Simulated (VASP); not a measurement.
ZnSe: vibrations by perturbation theory with LDA

ZnSe:

```
Zn Se
1.0
     0.00000    2.78361    2.78361
     2.78361    0.00000    2.78361
     2.78361    2.78361    0.00000
Zn Se
1 1
Cartesian
  0.0000 0.0000 0.0000
  4.1754 4.1754 4.1754
```

* Program: VASP 6.6.1
* Task: vibrations by perturbation theory
* Functional: LDA
* Potentials or basis: VASP PAW LDA potentials, release 64 (Zn, Se)
* Cutoff: 500 eV
* k mesh: 8 × 8 × 8
* Occupations: gaussian, width 0.05 eV
* Spin: no spin polarisation
* Dipole correction: no
* Further INCAR settings: ALGO = Normal; EDIFF = 1e-08; IBRION = 8; NSW = 1

```
Highest phonon frequency at Γ, LO-TO splitting left out : 219 cm⁻¹
```

Phonon frequencies in cm⁻¹ (negative: imaginary):
```
              q point           frequencies
(0.000, 0.000, 0.000)  -1 -1 -1 219 219 219
```

Run time: 2.2 min on 1 thread of Intel Xeon 8481C, with other jobs on the host, peak memory 0.27 GiB.
